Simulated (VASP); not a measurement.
# Ga2SeS (P1) in VASP: single point with LDA

Aim: the single point of Ga2SeS with LDA.

Everything below comes from runs of VASP 6.6.1. Logs are shortened: lines on timing, memory, paths and dates and some standing lists are left out, and cuts for length are marked.

## (1) The cell of the first run

The typed cell holds 8 atoms: a = 3.625 Å, b = 3.625 Å, c = 15.484 Å, α = 90.00°, β = 90.00°, γ = 120.00°.

## (2) Single point, LDA (atoms displaced along a vibrational mode)

INCAR

```
SYSTEM = Ga2SeS
ALGO = Normal ; EDIFF = 1E-6
ENCUT = 500 ; GGA = CA
GGA_COMPAT = .False. ; ISIF = 2
ISMEAR = 0 ; LASPH = .True.
LCHARG = .False. ; LREAL = .False.
LWAVE = .False. ; NBANDS = 48
NELM = 120 ; PREC = Accurate
SIGMA = 0.05
```

KPOINTS

```
k-points
0
Gamma
  9 9 2
  0 0 0
```

POSCAR

```
Ga2SeS
1.0
    3.6247067120      0.0000000000      0.0000000000
   -1.8123533560      3.1390880939      0.0000000000
    0.0000000000      0.0000000000     15.4838738876
Ga Se S
4 2 2
Direct
    0.2779616401      0.6662770362      0.3201595637
    0.7473286529      0.3843035499      0.6798404363
    0.7180275996      0.3313782455      0.8352664845
    0.2809895798      0.6666561133      0.1647335155
    0.6121714048      0.3338733842      0.3978463794
    0.3655566132      0.6215826518      0.6021536206
    0.3870401695      0.6707250587      0.9021282674
    0.6149576717      0.3332706237      0.0978717326
```

Potentials or basis: VASP PAW LDA potentials, release 64 (Ga_d, Se, S).

Launch:

```
cat potpaw_LDA.64/Ga_d/POTCAR potpaw_LDA.64/Se/POTCAR potpaw_LDA.64/S/POTCAR > POTCAR
mpirun -np 1 vasp_std > vasp.out
```

OUTCAR:

```text
SYSTEM = Ga2SeS
   EDIFF = 1E-6
   ENCUT = 500
   GGA = CA
   ISIF = 2
   ISMEAR = 0
   LASPH = .True.
   LREAL = .False.
   NELM = 120
   PREC = Accurate

 ion  position               nearest neighbor table
   1  0.278  0.666  0.320-   4 2.41   5 2.41   5 2.41   5 2.42
   2  0.747  0.384  0.680-   6 2.30   6 2.30   3 2.41   6 2.68
   3  0.718  0.331  0.835-   7 2.32   7 2.34   7 2.35   2 2.41
   4  0.281  0.667  0.165-   8 2.33   8 2.33   8 2.34   1 2.41
   5  0.612  0.334  0.398-   1 2.41   1 2.41   1 2.42
   6  0.366  0.622  0.602-   2 2.30   2 2.30   2 2.68
   7  0.387  0.671  0.902-   3 2.32   3 2.34   3 2.35
   8  0.615  0.333  0.098-   4 2.33   4 2.33   4 2.34

  LATTYP: Found a hexagonal cell.
 ALAT       =     3.6247067120
 C/A-ratio  =     4.2717591016

  Lattice vectors:

 A1 = (   3.6247067120,   0.0000000000,   0.0000000000)
 A2 = (  -1.8123533560,   3.1390880939,   0.0000000000)
 A3 = (   0.0000000000,   0.0000000000,  15.4838738876)

Analysis of symmetry for initial positions (statically):
=====================================================================
 Subroutine PRICEL returns:
 Original cell was already a primitive cell.

 Routine SETGRP: Setting up the symmetry group for a
 hexagonal supercell.

 Subroutine GETGRP returns: Found  1 space group operations
 (whereof  1 operations were pure point group operations)
 out of a pool of 24 trial point group operations.

The static configuration has the point symmetry C_1 .

Analysis of symmetry for dynamics (positions and initial velocities):
=====================================================================
 Subroutine PRICEL returns:
 Original cell was already a primitive cell.

 Routine SETGRP: Setting up the symmetry group for a
 hexagonal supercell.

 Subroutine GETGRP returns: Found  1 space group operations
 (whereof  1 operations were pure point group operations)
 out of a pool of 24 trial point group operations.

The dynamic configuration has the point symmetry C_1 .

 Subroutine INISYM returns: Found  1 space group operations
 (whereof  1 operations are pure point group operations),
 and found     1 'primitive' translations

----------------------------------------------------------------------------------------

                                     Primitive cell

  volume of cell :     176.1798

  direct lattice vectors                    reciprocal lattice vectors
     3.624706712  0.000000000  0.000000000     0.275884390  0.159281927  0.000000000
    -1.812353356  3.139088094  0.000000000     0.000000000  0.318563854  0.000000000
     0.000000000  0.000000000 15.483873888     0.000000000  0.000000000  0.064583321

  length of vectors
     3.624706712  3.624706712 15.483873888     0.318563854  0.318563854  0.064583321

  position of ions in fractional coordinates (direct lattice)
     0.277961640  0.666277036  0.320159564
     0.747328653  0.384303550  0.679840436
     0.718027600  0.331378245  0.835266484
     0.280989580  0.666656113  0.164733515
     0.612171405  0.333873384  0.397846379
     0.365556613  0.621582652  0.602153621
     0.387040169  0.670725059  0.902128267
     0.614957672  0.333270624  0.097871733

  ion indices of the primitive-cell ions
   primitive index   ion index
                 1           1
                 2           2
                 3           3
                 4           4
                 5           5
                 6           6
                 7           7
                 8           8

----------------------------------------------------------------------------------------

 KPOINTS: k-points

Automatic generation of k-mesh.
 Grid dimensions read from file:
 generate k-points for:    9    9    2

 Generating k-lattice:

  Cartesian coordinates                     Fractional coordinates (reciprocal lattice)
     0.030653821  0.017697992  0.000000000     0.111111111 -0.000000000  0.000000000
     0.000000000  0.035395984  0.000000000     0.000000000  0.111111111  0.000000000
     0.000000000  0.000000000  0.032291661     0.000000000  0.000000000  0.500000000

  Length of vectors
     0.035395984  0.035395984  0.032291661

  Shift w.r.t. Gamma in fractional coordinates (k-lattice)
     0.000000000  0.000000000  0.000000000

 Subroutine IBZKPT returns following result:
 ===========================================

 Found     82 irreducible k-points:

 Following reciprocal coordinates:
            Coordinates               Weight
  0.000000  0.000000  0.000000      1.000000
  0.111111 -0.000000  0.000000      2.000000
  0.000000  0.111111  0.000000      2.000000
 -0.111111  0.111111  0.000000      2.000000
  0.222222 -0.000000  0.000000      2.000000
  0.000000  0.222222  0.000000      2.000000
[... 16 lines left out ...]
  0.333333  0.111111  0.000000      2.000000
 -0.111111  0.444444  0.000000      2.000000
 [... further k-points ...]
   k-points           NKPTS =     82   k-points in BZ     NKDIM =     82   number of bands    NBANDS=     48
   number of dos      NEDOS =    301   number of ions     NIONS =      8
   total plane-waves  NPLWV =  94080
   dimension x,y,z NGX =    28 NGY =   28 NGZ =  120
   dimension x,y,z NGXF=    56 NGYF=   56 NGZF=  240
   ions per type =               4   2   2
   NGX,Y,Z   is equivalent  to a cutoff of  12.84, 12.84, 12.88 a.u.
   NGXF,Y,Z  is equivalent  to a cutoff of  25.68, 25.68, 25.77 a.u.
 SYSTEM =  Ga2SeS
   PREC   = accura    normal or accurate (medium, high low for compatibility)
   ISTART =      0    job   : 0-new  1-cont  2-samecut
   ICHARG =      2    charge: 1-file 2-atom 10-const
   ISPIN  =      1    spin polarized calculation?
   LNONCOLLINEAR =      F non collinear calculations
   LSORBIT =      F    spin-orbit coupling
   LASPH  =      T    aspherical Exc in radial PAW
   ENCUT  =  500.0 eV  36.75 Ry    6.06 a.u.   6.61  6.61 28.23*2*pi/ulx,y,z
   NELM   =    120;   NELMIN=  2; NELMDL= -5     # of ELM steps
   EDIFF  = 0.1E-05   stopping-criterion for ELM
   LREAL  =      F    real-space projection
   EDIFFG = 0.1E-04   stopping-criterion for IOM
   NSW    =      0    number of steps for IOM
   IBRION =     -1    ionic relax: 0-MD 1-quasi-New 2-CG
   NFREE  =      0    steps in history (QN), initial steepest desc. (CG)
   ISIF   =      2    stress and relaxation
   ISYM   =      2    0-nonsym 1-usesym 2-fastsym
   POTIM  = 0.5000    time-step for ionic-motion
   TEBEG  =    0.0;   TEEND  =   0.0 temperature during run
   PSTRESS=    0.0 pullay stress
   NELECT =      76.0000    total number of electrons
   NUPDOWN=      -1.0000    fix difference up-down
   EMIN   =  10.00;   EMAX   =-10.00  energy-range for DOS
   EFERMI =   0.00;   METHOD = LEGACY
   ISMEAR =     0;   SIGMA  =   0.05  broadening in eV -4-tet -1-fermi 0-gaus
   EFERMI_NEDOS =   21; number of points for ismear=-14 and -15
   IALGO  =     38    algorithm
   IMIX   =      4    mixing-type and parameters
     AMIX     =   0.40;   BMIX     =  1.00
     AMIX_MAG =   1.60;   BMIX_MAG =  1.00
  volume/ion in A,a.u.               =      22.02       148.61
  Fermi-wavevector in a.u.,A,eV,Ry     =   1.236974  2.337543 20.818350  1.530106
  Thomas-Fermi vector in A             =   2.371561
   LORBIT       =      0    0 simple, 1 ext, 2 COOP (PROOUT), +10 PAW based schemes
   GGA     = CA    functional components
   LHFCALC =     F    Hartree Fock is set to
   AEXX    =    0.0000 exact exchange contribution
   IVDW    =     0    specifies the selected vdW correction
   LEPSILON=     F    determine dielectric tensor
   LRPA    =     F    only Hartree local field effects (RPA)
 non-spin polarized calculation
 Gauss-broadening in eV      SIGMA  =   0.05
  energy-cutoff  :      500.00
  volume of cell :      176.18
 maximum number of plane-waves:      4532
   NGX = 13   NGY = 13   NGZ = 57

 number of electron      75.9999995 magnetization

 Free energy of the ion-electron system (eV)
  ---------------------------------------------------
  ext. energy  EPLUGINS =         0.00000000
  ---------------------------------------------------
  free energy    TOTEN  =       -36.54747221 eV

  energy without entropy =      -36.54747221  energy(sigma->0) =      -36.54747221

 E-fermi :   4.1936     XC(G=0):  -9.9521

 val. band max:        3.9938312485   @ k =   0.0000   0.0000   0.0000
 cond. band min:       5.0712633087   @ k =   0.0000   0.4444   0.0000
 fundamental gap:      1.0774320602
 Fermi energy:         4.1936252076

 k-point     1 :       0.0000    0.0000    0.0000
  band No.  band energies     occupation
      1     -11.3984      2.00000
      2     -11.3711      2.00000
      3     -11.3279      2.00000
      4     -11.2756      2.00000
      5     -11.2588      2.00000
      6     -11.2583      2.00000
[... 40 lines left out ...]
     47       9.3064      0.00000
     48       9.6043      0.00000

 k-point     2 :       0.1111   -0.0000    0.0000
  band No.  band energies     occupation
      1     -11.4099      2.00000
      2     -11.3828      2.00000
      3     -11.3493      2.00000
      4     -11.3052      2.00000
      5     -11.2833      2.00000
      6     -11.2596      2.00000
[... 40 lines left out ...]
     47       9.0643      0.00000
     48       9.3843      0.00000

 k-point     3 :       0.0000    0.1111    0.0000
  band No.  band energies     occupation
      1     -11.4115      2.00000
      2     -11.3828      2.00000
      3     -11.3398      2.00000
      4     -11.2934      2.00000
      5     -11.2828      2.00000
      6     -11.2714      2.00000
[... 1060 lines left out ...]
     47       8.6184      0.00000
     48       9.1447      0.00000

 k-point    24 :      -0.1111    0.4444    0.0000
  band No.  band energies     occupation
      1     -11.5204      2.00000
      2     -11.4992      2.00000
      3     -11.4242      2.00000
      4     -11.3281      2.00000
      5     -11.3116      2.00000
      6     -11.2995      2.00000
[... 40 lines left out ...]
     47       8.4940      0.00000
     48       8.8918      0.00000

 [... further k-points ...]

------------------------ aborting loop because EDIFF is reached ----------------------------------------

  FORCE on cell =-STRESS in cart. coord.  units (eV):
  Direction    XX          YY          ZZ          XY          YZ          ZX
  --------------------------------------------------------------------------------------
  -------------------------------------------------------------------------------------
  Total        2.0545534     -0.3694802      1.0719099     -0.0980995     -1.5912773      0.0186621
  in kB       18.6840927     -3.3600497      9.7479399     -0.8921162    -14.4710636      0.1697133
  external PRESSURE =       8.3573276 kB  Pullay stress =       0.0000000 kB

 VOLUME and BASIS-vectors are now :
 -----------------------------------------------------------------------------
  energy-cutoff  :      500.00
  volume of cell :      176.18
      direct lattice vectors                 reciprocal lattice vectors
     3.624706712  0.000000000  0.000000000     0.275884390  0.159281927  0.000000000
    -1.812353356  3.139088094  0.000000000     0.000000000  0.318563854  0.000000000
     0.000000000  0.000000000 15.483873888     0.000000000  0.000000000  0.064583321

 POSITION                                       TOTAL-FORCE (eV/Angst)
 -----------------------------------------------------------------------------------
     -0.20000      2.09150      4.95731         0.020142      0.016130     -0.033207
      2.01235      1.20636     10.52656        -0.025204     -1.317317      0.683182
      2.00206      1.04023     12.93316        -0.020489      0.091427     -0.043399
     -0.18971      2.09269      2.55071         0.020799      0.001254      0.007571
      1.61385      1.04806      6.16020         0.031561     -0.034539      0.025795
      0.19851      1.95120      9.32367        -0.026333      1.317007     -0.642794
      0.18732      2.10547     13.96844        -0.007264     -0.060357      0.010866
      1.62504      1.04617      1.51543         0.006788     -0.013606     -0.008015
 -----------------------------------------------------------------------------------
    total drift:                               -0.000340     -0.000112     -0.000407

  FREE ENERGIE OF THE ION-ELECTRON SYSTEM (eV)
  ---------------------------------------------------
  free  energy   TOTEN  =       -36.5474722122 eV

  energy  without entropy=      -36.5474722122  energy(sigma->0) =      -36.54747221
```

Run time: 7.3 min. Hardware: 1 thread of Intel Xeon 6975P-C (Granite Rapids), shared host; peak memory 0.61 GiB.

What came out:

- Free energy: -36.5475 eV
- Pressure: 0.8 GPa
- Largest force: 1.484 eV/Å
- Band gap on the k mesh: 1.08 eV (least direct gap 1.21 eV)

Forces in eV/Å, atoms in the order of the input:
```
Ga   0.020  0.016 -0.033
Ga  -0.025 -1.317  0.683
Ga  -0.020  0.091 -0.043
Ga   0.021  0.001  0.008
Se   0.032 -0.035  0.026
Se  -0.026  1.317 -0.643
S   -0.007 -0.060  0.011
S    0.007 -0.014 -0.008
```

Caveat: the cell differs from its parent crystal (atoms displaced along a vibrational mode); an odd mesh through Γ misses points on the zone boundary, where band edges can lie; forces of over 1 eV/Å act on the atoms, so gaps and moduli don't describe the material at rest.
